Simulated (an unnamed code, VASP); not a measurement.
This is a calculation of SnSe for the unnamed code.

The input input.yaml:

```yaml
crystal:
  lattice:
    - [11.6439784321, 0.0, 0.0]
    - [0.0, 4.2721777259, 0.0]
    - [0.0, 0.0, 4.547473188]
  atoms:
    - { symbol: Sn, position: [0.877, 0.75, 0.909] }
    - { symbol: Sn, position: [0.623, 0.25, 0.409] }
    - { symbol: Sn, position: [0.377, 0.75, 0.591] }
    - { symbol: Sn, position: [0.123, 0.25, 0.091] }
    - { symbol: Se, position: [0.643, 0.75, 0.984] }
    - { symbol: Se, position: [0.857, 0.25, 0.484] }
    - { symbol: Se, position: [0.143, 0.75, 0.516] }
    - { symbol: Se, position: [0.357, 0.25, 0.016] }
hamiltonian:
  xc: pbe
  pseudopotentials: { kind: paw, core: small }
kpoints:
  mp_grid: { grid: [3, 6, 6] }
scf:
  occupations: { method: fermi_dirac, width: 0.05 }
output:
  forces: true
  stress: true
  eigenvalues: true
```

Potentials or basis: unnamed-code PAW.

Launch:

```console
$ dft run input.yaml --threads 2 --pin off --max-ram 5120MiB --backend cpu --events-out ev --progress --plain --runs-dir out
```

**Question.** Translate it to VASP 6.6.1. Potentials there: VASP PAW PBE potentials, release 64 (Sn_d, Se).

**Answer.** As run (the cutoff follows the program's own potentials):

INCAR

```
SYSTEM = SnSe
PREC = Accurate
ENCUT = 520
EDIFF = 1E-7
ISMEAR = -1
SIGMA = 0.05
LREAL = .FALSE.
LASPH = .TRUE.
NELM = 60
ALGO = Normal
ISIF = 2
LWAVE = .FALSE.
LCHARG = .TRUE.
GGA = PE
LELF = .TRUE.
LVHAR = .TRUE.
NBANDS = 50
```

File KPOINTS:

```
Automatic mesh
0
G
  3 6 6
  0 0 0
```

File POSCAR:

```
SnSe
1.0
   11.6439784321      0.0000000000      0.0000000000
    0.0000000000      4.2721777259      0.0000000000
    0.0000000000      0.0000000000      4.5474731880
Sn Se
4 4
Direct
    0.8770000000      0.7500000000      0.9090000000
    0.6230000000      0.2500000000      0.4090000000
    0.3770000000      0.7500000000      0.5910000000
    0.1230000000      0.2500000000      0.0910000000
    0.6430000000      0.7500000000      0.9840000000
    0.8570000000      0.2500000000      0.4840000000
    0.1430000000      0.7500000000      0.5160000000
    0.3570000000      0.2500000000      0.0160000000
```

Potentials or basis: VASP PAW PBE potentials, release 64 (Sn_d, Se).

The run is started by

```console
$ cat potpaw_PBE.64/Sn_d/POTCAR potpaw_PBE.64/Se/POTCAR > POTCAR
$ mpirun -np 1 vasp_std > vasp.out
```

Both were run:

|  | VASP | unnamed code | unnamed code less VASP |
| --- | --- | --- | --- |
| gap on the k mesh at the Fermi level (eV) | 0.58 | 0.59 | +0.005 |
| least direct gap on the mesh (eV) | 0.75 | 0.76 | +0.008 |
| pressure (GPa) | -0.6 | -0.6 | -0.02 |
| traceless stress, the component that is largest in VASP (GPa) | 1.43 | 1.41 | -0.020 |
| rms of the force components (eV/Å) | 0.091 | 0.095 | +0.0037 |

Atom by atom the forces differ by 0.008 eV/Å (rms over components). With one functional, cell and mesh, what is left measures potentials, basis and numerics. VASP's potentials hold 80 valence electrons a cell and the unnamed code's 120, so a difference there can come from the potentials and not from the codes.

Noted on the unnamed code's run: odd divisions of the mesh miss points on the zone boundary, where band edges often lie, so the gap on the mesh can be too wide.

Time and hardware:

- unnamed code: 16 s of wall time on 2 threads of an Arm Neoverse V1, started by `dft run input.yaml --threads 2 --pin off --max-ram 5120MiB --backend cpu --events-out ev --progress --plain --runs-dir out`.

Each time is that of a single run on a host shared with other jobs, which can slow it. A run may also have computed things that aren't shown. The unnamed code was a development build.
